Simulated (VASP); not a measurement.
**C6F: single point with PBE+D3(BJ)**

C6F, a slab with vacuum:

```
CELL_PARAMETERS angstrom
2.46563 0.00000 0.00000
-1.23281 2.13417 0.00000
0.00000 0.00000 25.78427
ATOMIC_POSITIONS crystal
C 0.66670 0.33340 0.32966
C 0.33330 0.66660 0.32966
C 0.16675 0.33349 0.46217
C 0.83325 0.66651 0.46217
C 0.66670 0.33340 0.67516
C 0.33330 0.66660 0.67516
F 0.00000 0.00000 0.56954
```

```yaml
Program: VASP 6.6.1
Task: single point
Functional: PBE
Dispersion: D3(BJ)
Potentials_or_basis: VASP PAW PBE potentials, release 64 (C, F)
Cutoff: 520 eV
k_mesh: 12 × 12 × 1
Occupations: gaussian, width 0.05 eV
Spin: collinear spin
Starting_moments: "[0.0, 0.0, 0.0, 0.0, 0.0, 0.0, 1.0] μB"
Dipole_correction: yes
Further_INCAR_settings: ALGO = Normal; EDIFF = 1e-06; NBANDS = 28
```

* Largest force: 0.043 eV/Å
* Net moment: 0.89 μB per cell
* Site moments: C +0.00, +0.02 (each value once); F +0.70 μB
* Valence electrons inside the program's atomic spheres: C 2.65, 2.64 (each value once); F 5.84
* Dispersion energy per atom: -0.117 eV

Forces in eV/Å, atoms in the order of the input:
```
C    0.000  0.043  0.000
C    0.000 -0.043  0.000
C    0.000  0.000  0.000
C    0.000  0.000  0.000
C    0.000  0.001  0.000
C    0.000 -0.001  0.000
F    0.000  0.000  0.000
```

Levels at points of the mesh, in eV from the Fermi level:
Spin up:
```csv
k point,band 14,band 15,band 16,band 17,band 18,band 19
"(0.00, 0.00, 0.00)",-1.90,-0.97,-0.97,3.68,4.75,5.05
"(0.50, 0.00, 0.00)",-1.57,-1.06,-0.92,1.82,2.85,3.04
"(0.00, 0.50, 0.00)",-1.57,-1.14,-1.03,1.68,2.97,3.11
```
Spin down:
```
           k point  band 12  band 13  band 14  band 15  band 16  band 17  band 18  band 19
(0.00, 0.00, 0.00)    -1.89    -1.88    -1.79     0.92     0.93     3.67     4.76     5.00
(0.50, 0.00, 0.00)    -2.28    -1.57    -0.90    -0.56     0.25     1.83     2.96     3.16
(0.00, 0.50, 0.00)    -2.33    -1.04    -1.03    -0.85     0.25     1.69     3.06     3.23
```

Wall time 5.8 min on 1 thread of Intel(R) Xeon(R) 6975P-C (Granite Rapids), with other jobs on the host, peak memory 0.44 GiB.
